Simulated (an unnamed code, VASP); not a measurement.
## Two plane-wave programs on MoSe2

```
Mo Se
1.0
     3.24825    0.00000    0.00000
    -1.62412    2.81306    0.00000
     0.00000    0.00000   12.74206
Mo Se
2 4
Direct
  0.66667 0.33333 0.75000
  0.33333 0.66667 0.25000
  0.33333 0.66667 0.88008
  0.66667 0.33333 0.38008
  0.33333 0.66667 0.61992
  0.66667 0.33333 0.11992
```

Alike in both runs: functional LDA; k mesh 15 × 15 × 4; occupations gaussian, width 0.02 eV; no spin polarisation.

The unnamed code relaxed the structure, and its values are those at the end. VASP's run is a single point on that final structure, the one shown.

```csv
,VASP,unnamed code
version,VASP 6.6.1,unnamed code
potentials or method,"VASP PAW LDA potentials, release 64 (Mo_sv, Se)","scalar-relativistic, plane waves, PAW"
plane-wave cutoff (eV),500,420
valence electrons in the cell,52,92
```

```tsv
	VASP	unnamed code	unnamed code less VASP
gap on the k mesh at the Fermi level (eV)	0.74	0.75	+0.010
least direct gap on the mesh (eV)	1.52	1.52	-0.002
pressure (GPa)	0.6	0.0	-0.58
rms of the force components (eV/Å)	0.036	0.000	-0.0357
```

LDA's correlation is that of Perdew and Zunger in VASP and of Perdew and Wang (1992) in the unnamed code. VASP's potentials hold 52 valence electrons a cell and the unnamed code's 92, so a difference there can come from the potentials and not from the codes.

Run times:

|  | unnamed code | VASP |
| --- | --- | --- |
| wall time | 31 s | not given |
| run on | 4 threads | 1 core |
| processor | Intel Xeon 6975P-C (Granite Rapids) | virtual AMD Turin |
| launch command | `dft run input.yaml --threads 4 --pin off --max-ram 12288MiB --backend cpu --events-out ev --progress --plain --runs-dir out` | `mpirun -np 1 vasp_std > vasp.out` |

Each run was timed once on a shared host, so it is rough. The unnamed code's time covers its whole relaxation, of 7 steps. The unnamed code was a development build.
